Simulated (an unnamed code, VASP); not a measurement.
**La in VASP and in the unnamed code**

INCAR

```
SYSTEM = La
ALGO     = Normal         ! electronic algorithm
EDIFF    = 1E-7           ! SCF threshold, eV
ENCUT    = 520            ! plane-wave cutoff, eV
GGA      = PE             ! functional
ISIF     = 2              ! what is computed and relaxed
ISMEAR   = -1             ! smearing method
LASPH    = .True.         ! aspherical terms in the spheres
LCHARG   = .False.        ! write CHGCAR
LREAL    = .False.        ! projectors in reciprocal space
LWAVE    = .False.        ! write WAVECAR
NBANDS   = 30             ! bands
NELM     = 100            ! most SCF steps
PREC     = Accurate       ! precision mode
SIGMA    = 0.1            ! smearing width, eV
```

KPOINTS

```
k-points
0
Gamma
  14 14 4
  0 0 0
```

Contents of POSCAR:

```
La
1.0
    3.7726980145      0.0000000000      0.0000000000
   -1.8863490072      3.2672523214      0.0000000000
    0.0000000000      0.0000000000     12.1127038589
La
4
Direct
    0.0000000000      0.0000000000      0.0000000000
    0.0000000000      1.0000000000      0.5000000000
    0.3333333333      0.6666666667      0.7500000000
    0.6666666667      0.3333333333      0.2500000000
```

Input for the unnamed code:

```yaml
crystal:
  lattice:
    - [3.7726980145, 0.0, 0.0]
    - [-1.8863490072, 3.2672523214, 0.0]
    - [0.0, 0.0, 12.1127038589]
  atoms:
    - { symbol: La, position: [0.0, 0.0, 0.0] }
    - { symbol: La, position: [0.0, 1.0, 0.5] }
    - { symbol: La, position: [0.3333333333, 0.6666666667, 0.75] }
    - { symbol: La, position: [0.6666666667, 0.3333333333, 0.25] }
hamiltonian:
  xc: pbe
  pseudopotentials:
    kind: paw
    paw:
      La: "pseudopotentials/La.paw"
basis:
  ecutwfc: 420
  fft_grid_basis: typed
kpoints:
  mp_grid: { grid: [14, 14, 4], shift: [0, 0, 0] }
magnetization:
  spin_polarized: false
scf:
  occupations: { method: fermi_dirac, width: 0.1 }
  lower_state_search: "off"
output:
  stress: true
```

Alike in both runs: task single point; functional PBE; k mesh 14 × 14 × 4; occupations fermi-dirac, width 0.1 eV; no spin polarisation.

|  | VASP | unnamed code |
| --- | --- | --- |
| version | VASP 6.6.1 | unnamed code |
| potentials or method | VASP PAW PBE potentials, release 64 (La) | plane waves (420 eV) with PAW, scalar-relativistic |
| plane-wave cutoff (eV) | 520 | 420 |
| valence electrons in the cell | 44 | 44 |

```csv
,VASP,unnamed code,unnamed code less VASP
pressure (GPa),0.0,0.0,-0.07
```

Neither program's run includes spin-orbit coupling.

Time and hardware:

- unnamed code: 28 s of wall time on 1 thread of an Intel Xeon Platinum 8259CL (Skylake/Cascade Lake), started by `dft run input.yaml --threads 1 --pin off --max-ram 3584MiB --backend cpu --events-out ev --progress --plain --runs-dir out`.

Each time is that of a single run on a host shared with other jobs, which can slow it. A run may also have computed things that aren't shown. The unnamed code was a development build. These times show the scale of the cost.
